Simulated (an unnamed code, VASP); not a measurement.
GaN in VASP and in the unnamed code

Contents of POSCAR:

```
GaN
1.0
    0.0000000000      2.1352350000      2.1352350000
    2.1352350000      0.0000000000      2.1352350000
    2.1352350000      2.1352350000      0.0000000000
Ga N
1 1
Direct
   -0.0439061743     -0.0439061743      0.0439061743
    0.5000000000      0.5000000000      0.5000000000
```

The input INCAR.step1:

```
PREC = Accurate ; ENCUT = 1460
ISMEAR = 0 ; SIGMA = 0.05
LREAL = F ; LASPH = T
NELM = 120 ; NBANDS = 16
GGA = PE ; ALGO = Normal
EDIFF = 1E-5 ; LWAVE = T
LCHARG = F ; GGA_COMPAT = F
```

File INCAR.step2:

```
PREC = Accurate ; ENCUT = 1460
EDIFF = 1E-6 ; ISMEAR = 0
SIGMA = 0.05 ; LREAL = F
LASPH = T ; NELM = 120
ALGO = Normal ; ISIF = 2
LWAVE = F ; LCHARG = F
METAGGA = R2SCAN ; LMIXTAU = T
NBANDS = 16 ; ISTART = 1
GGA_COMPAT = F
```

Contents of KPOINTS:

```
regular mesh
0
Gamma
  12 12 12
```

Input for the unnamed code:

```yaml
crystal:
  lattice:
    - [0.0, 2.135235, 2.135235]
    - [2.135235, 0.0, 2.135235]
    - [2.135235, 2.135235, 0.0]
  atoms:
    - { symbol: Ga, position: [-0.0439061743, -0.0439061743, 0.0439061743] }
    - { symbol: "N", position: [0.5, 0.5, 0.5] }
basis:
  ecutwfc: 500
kpoints:
  mp_grid: { grid: [12, 12, 12] }
hamiltonian:
  xc: r2scan
scf:
  occupations: { method: gaussian, width: 0.05 }
output:
  forces: true
  stress: true
  eigenvalues: true
```

Change from the starting cell: all Ga atoms moved +0.188 Å, as atom 1 towards its neighbour atom 2 (N) at 2.135 Å.

Alike in both runs: task single point; functional r2SCAN; k mesh 12 × 12 × 12; occupations gaussian, width 0.05 eV; no spin polarisation.

```csv
,VASP,unnamed code
version,VASP 6.6.1,unnamed code
potentials or method,"VASP PAW PBE potentials, release 64 (Ga_d, N_h)","scalar-relativistic, plane waves, PAW"
plane-wave cutoff (eV),1460,500
valence electrons in the cell,18,18
```

|  | VASP | unnamed code | unnamed code less VASP |
| --- | --- | --- | --- |
| gap on the k mesh at the Fermi level (eV) | 0.90 | 0.92 | +0.021 |
| least direct gap on the mesh (eV) | 2.82 | 2.80 | -0.022 |
| pressure (GPa) | -3.4 | -4.3 | -0.93 |
| traceless stress, the component that is largest in VASP (GPa) | 10.58 | 10.34 | -0.248 |
| rms of the force components (eV/Å) | 0.400 | 0.371 | -0.0292 |

VASP's potentials were made for PBE, not for r2SCAN. Atom by atom the forces differ by 0.029 eV/Å (rms over components).

Time and hardware:

- unnamed code: 8.9 s of wall time on 1 thread of an Intel Xeon at 2.7 GHz, started by `dft run input.yaml --threads 1 --pin off --max-ram 2560MiB --backend cpu --events-out ev --progress --plain --runs-dir out`.

Each time is that of a single run on a shared host, so it is rough. A run may also have computed things that aren't shown. The unnamed code was a development build. These times show the scale of the cost.
